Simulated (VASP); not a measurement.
# AlB2N3 (I4/mmm) in VASP: notebook

AlB2N3 is run at these levels: PBE; tasks: single point, relaxation of cell and atoms.

Everything below comes from runs of VASP 6.6.1. Logs are shortened: lines on timing, memory, paths and dates and some standing lists are left out, and cuts for length are marked.

## 1. The cell of the first run

It takes space group I4/mmm (No. 139, tetragonal). The conventional cell has a = 3.079 Å, b = 3.079 Å, c = 13.062 Å, α = 90.00°, β = 90.00°, γ = 90.00°. Within 2.9 Å of Al (site symmetry 4/mmm) lie 6 N at 2.18 Å. Within 2.9 Å of B (site symmetry 4mm) lie 6 N at 2.18 Å. N (site symmetry 4/mmm) has 4 Al at 2.18 Å and 2 B at 2.18 Å within 2.9 Å. Within 2.9 Å of N (site symmetry 4mm) lie 5 B at 2.18 Å and 1 Al at 2.18 Å.

## 2. Single point, PBE, collinear spin, ferromagnetic start

INCAR reads:

```
SYSTEM = AlB2N3
PREC = Accurate
ENCUT = 600
EDIFF = 1E-6
ISMEAR = 0
SIGMA = 0.1
LREAL = .FALSE.
LASPH = .TRUE.
NELM = 200
ALGO = Normal
ISIF = 2
LWAVE = .FALSE.
LCHARG = .TRUE.
ISPIN = 2
MAGMOM = 0 0 0 1 1 1
LORBIT = 11
GGA = PE
LELF = .TRUE.
LVHAR = .TRUE.
NBANDS = 25
GGA_COMPAT = .FALSE.
```

KPOINTS reads:

```
Automatic mesh
0
G
  8 8 8
  0 0 0
```

POSCAR reads:

```
AlB2N3
1.0
   -1.5394171900      1.5394171900      6.5311939900
    1.5394171900     -1.5394171900      6.5311939900
    1.5394171900      1.5394171900     -6.5311939900
Al B N
1 2 3
Direct
    0.5000000000      0.5000000000      0.0000000000
    0.8333333300      0.8333333300      0.0000000000
    0.1666666700      0.1666666700      0.0000000000
    0.0000000000      0.0000000000      0.0000000000
    0.6666666700      0.6666666700      0.0000000000
    0.3333333300      0.3333333300      0.0000000000
```

Potentials or basis: VASP PAW PBE potentials, release 64 (Al, B, N).

Started as:

```sh
> cat potpaw_PBE.64/Al/POTCAR potpaw_PBE.64/B/POTCAR potpaw_PBE.64/N/POTCAR > POTCAR
> mpirun -np 1 vasp_std > vasp.out
```

OUTCAR:

```text
SYSTEM = AlB2N3
   PREC = Accurate
   ENCUT = 600
   EDIFF = 1E-6
   ISMEAR = 0
   LREAL = .FALSE.
   LASPH = .TRUE.
   NELM = 200
   ISIF = 2
   ISPIN = 2
   LORBIT = 11
   GGA = PE

 ion  position               nearest neighbor table
   1  0.500  0.500  0.000-   4 2.18   4 2.18   4 2.18   4 2.18   6 2.18   5 2.18
   2  0.833  0.833  0.000-
   3  0.167  0.167  0.000-
   4  0.000  0.000  0.000-   1 2.18   1 2.18   1 2.18   1 2.18
   5  0.667  0.667  0.000-   1 2.18
   6  0.333  0.333  0.000-   1 2.18

  LATTYP: Found a body centered tetragonal cell.
 ALAT       =     3.0788343800
 C/A-ratio  =     4.2426406775

  Lattice vectors:

 A1 = (  -1.5394171900,   1.5394171900,   6.5311939900)
 A2 = (   1.5394171900,  -1.5394171900,   6.5311939900)
 A3 = (   1.5394171900,   1.5394171900,  -6.5311939900)

Analysis of symmetry for initial positions (statically):
=====================================================================
 Subroutine PRICEL returns:
 Original cell was already a primitive cell.

 Routine SETGRP: Setting up the symmetry group for a
 body centered tetragonal supercell.

 Subroutine GETGRP returns: Found 16 space group operations
 (whereof 16 operations were pure point group operations)
 out of a pool of 16 trial point group operations.

The static configuration has the point symmetry D_4h.

Analysis of symmetry for dynamics (positions and initial velocities):
=====================================================================
 Subroutine PRICEL returns:
 Original cell was already a primitive cell.

 Routine SETGRP: Setting up the symmetry group for a
 body centered tetragonal supercell.

 Subroutine GETGRP returns: Found 16 space group operations
 (whereof 16 operations were pure point group operations)
 out of a pool of 16 trial point group operations.

The dynamic configuration has the point symmetry D_4h.

Analysis of structural, dynamic, and magnetic symmetry:
=====================================================================
 Subroutine PRICEL returns:
 Original cell was already a primitive cell.

 Routine SETGRP: Setting up the symmetry group for a
 body centered tetragonal supercell.

 Subroutine GETGRP returns: Found 16 space group operations
 (whereof 16 operations were pure point group operations)
 out of a pool of 16 trial point group operations.

The overall configuration has the point symmetry D_4h.

 Subroutine INISYM returns: Found 16 space group operations
 (whereof 16 operations are pure point group operations),
 and found     1 'primitive' translations

----------------------------------------------------------------------------------------

                                     Primitive cell

  volume of cell :      61.9106

  direct lattice vectors                    reciprocal lattice vectors
    -1.539417190  1.539417190  6.531193990     0.000000000  0.324798244  0.076555680
     1.539417190 -1.539417190  6.531193990     0.324798244  0.000000000  0.076555680
     1.539417190  1.539417190 -6.531193990     0.324798244  0.324798244  0.000000000

  length of vectors
     6.884482951  6.884482951  6.884482951     0.333698474  0.333698474  0.459334082

  position of ions in fractional coordinates (direct lattice)
     0.500000000  0.500000000  0.000000000
     0.833333330  0.833333330  0.000000000
     0.166666670  0.166666670  0.000000000
     0.000000000  0.000000000  0.000000000
     0.666666670  0.666666670  0.000000000
     0.333333330  0.333333330  0.000000000

  ion indices of the primitive-cell ions
   primitive index   ion index
                 1           1
                 2           2
                 3           3
                 4           4
                 5           5
                 6           6

----------------------------------------------------------------------------------------

 KPOINTS: Automatic mesh

Automatic generation of k-mesh.
 Grid dimensions read from file:
 generate k-points for:    8    8    8

 Generating k-lattice:

  Cartesian coordinates                     Fractional coordinates (reciprocal lattice)
[... 39 lines left out ...]
  0.250000  0.125000  0.125000     16.000000
  0.375000  0.125000  0.125000      8.000000
 [... further k-points ...]
   k-points           NKPTS =     59   k-points in BZ     NKDIM =     59   number of bands    NBANDS=     25
   number of dos      NEDOS =    301   number of ions     NIONS =      6
   total plane-waves  NPLWV = 175616
   dimension x,y,z NGX =    56 NGY =   56 NGZ =   56
   dimension x,y,z NGXF=   112 NGYF=  112 NGZF=  112
   ions per type =               1   2   3
   NGX,Y,Z   is equivalent  to a cutoff of  13.52, 13.52, 13.52 a.u.
   NGXF,Y,Z  is equivalent  to a cutoff of  27.05, 27.05, 27.05 a.u.
 SYSTEM =  AlB2N3
   PREC   = accura    normal or accurate (medium, high low for compatibility)
   ISTART =      0    job   : 0-new  1-cont  2-samecut
   ICHARG =      2    charge: 1-file 2-atom 10-const
   ISPIN  =      2    spin polarized calculation?
   LNONCOLLINEAR =      F non collinear calculations
   LSORBIT =      F    spin-orbit coupling
   LASPH  =      T    aspherical Exc in radial PAW
   ENCUT  =  600.0 eV  44.10 Ry    6.64 a.u.  13.75 13.75 13.75*2*pi/ulx,y,z
   NELM   =    200;   NELMIN=  2; NELMDL= -5     # of ELM steps
   EDIFF  = 0.1E-05   stopping-criterion for ELM
   LREAL  =      F    real-space projection
   EDIFFG = 0.1E-04   stopping-criterion for IOM
   NSW    =      0    number of steps for IOM
   IBRION =     -1    ionic relax: 0-MD 1-quasi-New 2-CG
   NFREE  =      0    steps in history (QN), initial steepest desc. (CG)
   ISIF   =      2    stress and relaxation
   ISYM   =      2    0-nonsym 1-usesym 2-fastsym
   POTIM  = 0.5000    time-step for ionic-motion
   TEBEG  =    0.0;   TEEND  =   0.0 temperature during run
   PSTRESS=    0.0 pullay stress
   NELECT =      24.0000    total number of electrons
   NUPDOWN=      -1.0000    fix difference up-down
   EMIN   =  10.00;   EMAX   =-10.00  energy-range for DOS
   EFERMI =   0.00;   METHOD = LEGACY
   ISMEAR =     0;   SIGMA  =   0.10  broadening in eV -4-tet -1-fermi 0-gaus
   EFERMI_NEDOS =   21; number of points for ismear=-14 and -15
   IALGO  =     38    algorithm
   IMIX   =      4    mixing-type and parameters
     AMIX     =   0.40;   BMIX     =  1.00
     AMIX_MAG =   1.60;   BMIX_MAG =  1.00
  volume/ion in A,a.u.               =      10.32        69.63
  Fermi-wavevector in a.u.,A,eV,Ry     =   1.193686  2.255740 19.386760  1.424887
  Thomas-Fermi vector in A             =   2.329695
   LORBIT       =     11    0 simple, 1 ext, 2 COOP (PROOUT), +10 PAW based schemes
   GGA     = PE    functional components
   LHFCALC =     F    Hartree Fock is set to
   AEXX    =    0.0000 exact exchange contribution
   IVDW    =     0    specifies the selected vdW correction
   LEPSILON=     F    determine dielectric tensor
   LRPA    =     F    only Hartree local field effects (RPA)
 spin polarized calculation
 Gauss-broadening in eV      SIGMA  =   0.10
  energy-cutoff  :      600.00
  volume of cell :       61.91
 maximum number of plane-waves:      2087
   NGX = 27   NGY = 27   NGZ = 27

 number of electron      24.0000000 magnetization      -0.0224454

 number of electron      24.0000000 magnetization       0.0004912

 Free energy of the ion-electron system (eV)
  ---------------------------------------------------
  ext. energy  EPLUGINS =         0.00000000
  ---------------------------------------------------
  free energy    TOTEN  =       -35.30672204 eV

  energy without entropy =      -35.29783675  energy(sigma->0) =      -35.30227940

 E-fermi :   4.2064     XC(G=0): -10.9029

 val. band max:        4.1884323538   @ k =   0.2500  -0.0000   0.0000
 cond. band min:       4.2231678288   @ k =  -0.1250   0.1250   0.1250
 fundamental gap:      0.0347354750
 Fermi energy:         4.2064413712

 spin component 1

 k-point     1 :       0.0000    0.0000    0.0000
  band No.  band energies     occupation
      1     -11.2263      1.00000
      2      -9.1986      1.00000
      3      -9.1836      1.00000
      4      -0.5690      1.00000
      5      -0.4017      1.00000
      6       2.1301      1.00000
[... 637 lines left out ...]
     23      13.9717      0.00000
     24      14.6245      0.00000

 [... further k-points ...]

 spin component 2

 k-point     1 :       0.0000    0.0000    0.0000
  band No.  band energies     occupation
      1     -11.2262      1.00000
      2      -9.1984      1.00000
      3      -9.1833      1.00000
      4      -0.5689      1.00000
      5      -0.4016      1.00000
      6       2.1304      1.00000
[... 637 lines left out ...]
     23      13.9717      0.00000
     24      14.6245      0.00000

 [... further k-points ...]

 [bands above 24 left out]

------------------------ aborting loop because EDIFF is reached ----------------------------------------

  FORCE on cell =-STRESS in cart. coord.  units (eV):
  Direction    XX          YY          ZZ          XY          YZ          ZX
  --------------------------------------------------------------------------------------
  -------------------------------------------------------------------------------------
  Total      -19.9290753    -19.9290753    -19.4893121      0.0000000      0.0000000      0.0000000
  in kB     -515.7419918   -515.7419918   -504.3614145      0.0000000      0.0000000      0.0000000
  external PRESSURE =    -511.9484660 kB  Pullay stress =       0.0000000 kB

 VOLUME and BASIS-vectors are now :
 -----------------------------------------------------------------------------
  energy-cutoff  :      600.00
  volume of cell :       61.91
      direct lattice vectors                 reciprocal lattice vectors
    -1.539417190  1.539417190  6.531193990     0.000000000  0.324798244  0.076555680
     1.539417190 -1.539417190  6.531193990     0.324798244  0.000000000  0.076555680
     1.539417190  1.539417190 -6.531193990     0.324798244  0.324798244  0.000000000

 POSITION                                       TOTAL-FORCE (eV/Angst)
 -----------------------------------------------------------------------------------
      0.00000      0.00000      6.53119        -0.000000     -0.000000     -0.000000
      0.00000      0.00000     10.88532        -0.000000     -0.000000     -0.728326
      0.00000      0.00000      2.17706         0.000000      0.000000      0.728326
      0.00000      0.00000      0.00000        -0.000000     -0.000000     -0.000000
      0.00000      0.00000      8.70826        -0.000000     -0.000000      0.849681
      0.00000      0.00000      4.35413         0.000000      0.000000     -0.849681
 -----------------------------------------------------------------------------------
    total drift:                                0.000000      0.000000      0.000000

  FREE ENERGIE OF THE ION-ELECTRON SYSTEM (eV)
  ---------------------------------------------------
  free  energy   TOTEN  =       -35.3067220407 eV

  energy  without entropy=      -35.2978367514  energy(sigma->0) =      -35.30227940

 total charge

# of ion       s       p       d       tot
------------------------------------------
    1        0.304   0.293   0.000   0.597
    2        0.626   0.590   0.000   1.216
    3        0.626   0.590   0.000   1.216
    4        1.249   2.343   0.000   3.592
    5        1.277   2.179   0.000   3.457
    6        1.277   2.179   0.000   3.457
--------------------------------------------------
tot          5.359   8.174   0.000  13.534

 magnetization (x)

# of ion       s       p       d       tot
------------------------------------------
    1       -0.000  -0.000   0.000  -0.000
    2       -0.000  -0.000   0.000  -0.000
    3       -0.000  -0.000   0.000  -0.000
    4       -0.000   0.000   0.000   0.000
    5        0.000   0.000   0.000   0.000
    6        0.000   0.000   0.000   0.000
--------------------------------------------------
tot         -0.000   0.000   0.000   0.000
```

It took 13 min on 1 thread of Oxide Virtual Turin-like, shared host; peak memory 0.58 GiB.

What came out:

```yaml
Free_energy: -35.3067 eV
Pressure: -51.2 GPa
Largest_force: 0.850 eV/Å
Band_gap_on_the_k_mesh: zero (filled and empty bands overlap)
Net_moment: 0.00 μB per cell
Valence_electrons_inside_the_program's_atomic_spheres: Al 0.60; B 1.22; N 3.59, 3.46 (each value once)
```

Forces in eV/Å, atoms in the order of the input:
```
Al   0.000  0.000  0.000
B    0.000  0.000 -0.728
B    0.000  0.000  0.728
N    0.000  0.000  0.000
N    0.000  0.000  0.850
N    0.000  0.000 -0.850
```

Caveat: the cell stands under tension.

## 3. Relaxation of cell and atoms, PBE

This run uses another cell than the first one, of 6.69 Å³/atom.

INCAR reads:

```
PREC = Accurate
ENCUT = 600
EDIFF = 1E-7
ISMEAR = 0
SIGMA = 0.02
LREAL = False
LASPH = True
NELM = 120
ALGO = Normal
ISIF = 3
LWAVE = False
LCHARG = False
GGA = PE
IBRION = 2
NSW = 100
EDIFFG = -0.01
GGA_COMPAT = False
NELMIN = 4
```

KPOINTS reads:

```
Automatic mesh
0
Gamma
  14 14 14
```

POSCAR reads:

```
AlB2N3
1.0
   -1.3561703954      1.3561703954      5.4573630813
    1.3561703954     -1.3561703954      5.4573630813
    1.3561703954      1.3561703954     -5.4573630813
Al B N
1 2 3
Direct
    0.5000000000      0.5000000000      0.0000000000
    0.8198374292      0.8198374292      0.0000000000
    0.1801625708      0.1801625708      0.0000000000
    0.0000000000      0.0000000000      0.0000000000
    0.6800950399      0.6800950399      0.0000000000
    0.3199049601      0.3199049601      0.0000000000
```

Potentials or basis: VASP PAW PBE potentials, release 64 (Al, B, N).

Started as:

```sh
> cat potpaw_PBE.64/Al/POTCAR potpaw_PBE.64/B/POTCAR potpaw_PBE.64/N/POTCAR > POTCAR
> mpirun -np 1 vasp_std > vasp.out
```

OUTCAR:

```text
PREC = Accurate
   ENCUT = 600
   EDIFF = 1E-7
   ISMEAR = 0
   LREAL = False
   LASPH = True
   NELM = 120
   ISIF = 3
   GGA = PE
   IBRION = 2
   NSW = 100
   EDIFFG = -0.01
   NELMIN = 4

 ion  position               nearest neighbor table
   1  0.500  0.500  0.000-   4 1.92   4 1.92   4 1.92   4 1.92   6 1.97   5 1.97   3 2.75   3 2.75
                             2 2.75   2 2.75   2 2.75   3 2.75   2 2.75   3 2.75
   2  0.820  0.820  0.000-   5 1.53   6 1.92   6 1.92   6 1.92   6 1.92   4 1.97   1 2.75   1 2.75
                             1 2.75   1 2.75
   3  0.180  0.180  0.000-   6 1.53   5 1.92   5 1.92   5 1.92   5 1.92   4 1.97   1 2.75   1 2.75
                             1 2.75   1 2.75
   4  0.000  0.000  0.000-   1 1.92   1 1.92   1 1.92   1 1.92   3 1.97   2 1.97
   5  0.680  0.680  0.000-   2 1.53   3 1.92   3 1.92   3 1.92   3 1.92   1 1.97
   6  0.320  0.320  0.000-   3 1.53   2 1.92   2 1.92   2 1.92   2 1.92   1 1.97

  LATTYP: Found a body centered tetragonal cell.
 ALAT       =     2.7123407908
 C/A-ratio  =     4.0240983727

  Lattice vectors:

 A1 = (  -1.3561703954,   1.3561703954,   5.4573630813)
[... 189 lines left out ...]
------------------------ aborting loop because EDIFF is reached ----------------------------------------

  FORCE on cell =-STRESS in cart. coord.  units (eV):
  Direction    XX          YY          ZZ          XY          YZ          ZX
  --------------------------------------------------------------------------------------
  -------------------------------------------------------------------------------------
  Total       -0.0545394     -0.0545394      0.0154525      0.0000000      0.0000000      0.0000000
  in kB       -2.1764553     -2.1764553      0.6166502      0.0000000      0.0000000      0.0000000
  external PRESSURE =      -1.2454201 kB  Pullay stress =       0.0000000 kB
[... 107 lines left out ...]
--------------------------------------- Ionic step        4  -------------------------------------------

 number of electron      24.0000000 magnetization

 Free energy of the ion-electron system (eV)
  ---------------------------------------------------
  ext. energy  EPLUGINS =         0.00000000
  ---------------------------------------------------
  free energy    TOTEN  =       -41.72714432 eV

  energy without entropy =      -41.72714432  energy(sigma->0) =      -41.72714432

 E-fermi :   9.6035     XC(G=0): -12.8284

 val. band max:        9.4825249227   @ k =   0.5000   0.5000   0.3571
 cond. band min:      10.3559307763   @ k =   0.5000   0.5000   0.0000
 fundamental gap:      0.8734058536
 Fermi energy:         9.6034637170

 k-point     1 :       0.0000    0.0000    0.0000
  band No.  band energies     occupation
      1     -10.8289      2.00000
      2      -7.2286      2.00000
      3      -6.1174      2.00000
      4       2.7010      2.00000
      5       2.8731      2.00000
      6       4.4774      2.00000
[... 433 lines left out ...]
      3      -5.0418      2.00000
      4      -0.0201      2.00000
      5       1.6786      2.00000
      6       3.0429      2.00000
[... 8 lines left out ...]
     15      15.5612      0.00000
     16      16.5782      0.00000

 [... further k-points ...]
[... 5 lines left out ...]
  --------------------------------------------------------------------------------------
  -------------------------------------------------------------------------------------
  Total        0.0364457      0.0364457      0.0179847      0.0000000     -0.0000000      0.0000000
  in kB        1.4566208      1.4566208      0.7187915      0.0000000     -0.0000000      0.0000000
  external PRESSURE =       1.2106777 kB  Pullay stress =       0.0000000 kB
[... 21 lines left out ...]
  FREE ENERGIE OF THE ION-ELECTRON SYSTEM (eV)
  ---------------------------------------------------
  free  energy   TOTEN  =       -41.7271443233 eV

  energy  without entropy=      -41.7271443233  energy(sigma->0) =      -41.72714432

 reached required accuracy - stopping structural energy minimisation
```

OSZICAR:

```text
N       E                     dE             d eps       ncg     rms          rms(c)
DAV:   1     0.965126058888E+02    0.96513E+02   -0.13873E+04  7808   0.161E+03
DAV:   2    -0.409489632973E+02   -0.13746E+03   -0.13450E+03 10256   0.308E+02
DAV:   3    -0.457197811394E+02   -0.47708E+01   -0.47629E+01 11184   0.676E+01
DAV:   4    -0.457447310429E+02   -0.24950E-01   -0.24946E-01 10000   0.487E+00
[... 28 lines left out ...]
DAV:   1    -0.417272063316E+02   -0.79387E-04   -0.32753E-03  8328   0.517E-01    0.538E-02
DAV:   2    -0.417271470059E+02    0.59326E-04   -0.24439E-04 10736   0.115E-01    0.163E-02
DAV:   3    -0.417271449162E+02    0.20897E-05   -0.14341E-05  9840   0.317E-02    0.580E-03
DAV:   4    -0.417271443589E+02    0.55735E-06   -0.12770E-06 10120   0.819E-03    0.275E-03
DAV:   5    -0.417271443233E+02    0.35604E-07   -0.20442E-07  6096   0.390E-03
   4 F= -.41727144E+02 E0= -.41727144E+02  d E =-.173948E-04
```

Wall time 27 min (1 thread of Oxide Virtual Turin-like, shared host); peak memory 0.45 GiB.

Results:

```yaml
Free_energy: -41.7271 eV
Relaxed_volume: 6.68 Å³/atom
Relaxed_cell: a = 5.783 Å, b = 5.783 Å, c = 5.783 Å, α = 152.89°, β = 152.89°, γ = 38.71°
Space_group_after_relaxing_to_0.1_Å: I4/mmm (No. 139)
Energy_gained_by_relaxing: 0.0 meV/atom
Ionic_steps: 4
Pressure_after_relaxing: 0.1 GPa
Largest_force_after_relaxing: 0.006 eV/Å
Band_gap_on_the_k_mesh: 0.87 eV (least direct gap 2.38 eV)
```

Forces in eV/Å, atoms in the order of the input:
```
Al   0.000  0.000  0.000
B    0.000  0.000  0.004
B    0.000  0.000 -0.004
N    0.000  0.000  0.000
N    0.000  0.000 -0.006
N    0.000  0.000  0.006
```

The path:
```tsv
step	energy change (eV)	largest force (eV/Å)	pressure (GPa)	volume (Å³)
1	0.0000	0.0424	-0.12	40.15
2	-0.0001	0.0457	-0.18	40.12
3	-0.0001	0.0157	-0.16	40.13
4	-0.0001	0.0056	0.12	40.09
```

Final structure:
```cif
data_structure
_symmetry_space_group_name_H-M 'P 1'
_symmetry_Int_Tables_number 1
_cell_length_a 5.7828
_cell_length_b 5.7828
_cell_length_c 5.7828
_cell_angle_alpha 152.891
_cell_angle_beta 152.891
_cell_angle_gamma 38.714
_cell_volume 40.09
loop_
_atom_site_label
_atom_site_type_symbol
_atom_site_fract_x
_atom_site_fract_y
_atom_site_fract_z
_atom_site_occupancy
Al1 Al 0.50000 0.50000 0.00000 1
B1 B 0.82002 0.82002 0.00000 1
B2 B 0.17998 0.17998 0.00000 1
N1 N 0.00000 0.00000 0.00000 1
N2 N 0.68004 0.68004 0.00000 1
N3 N 0.31996 0.31996 0.00000 1
```

A k mesh can miss the band edges.

The gap in the log of VASP goes by the Fermi energy; the results here count the filled bands.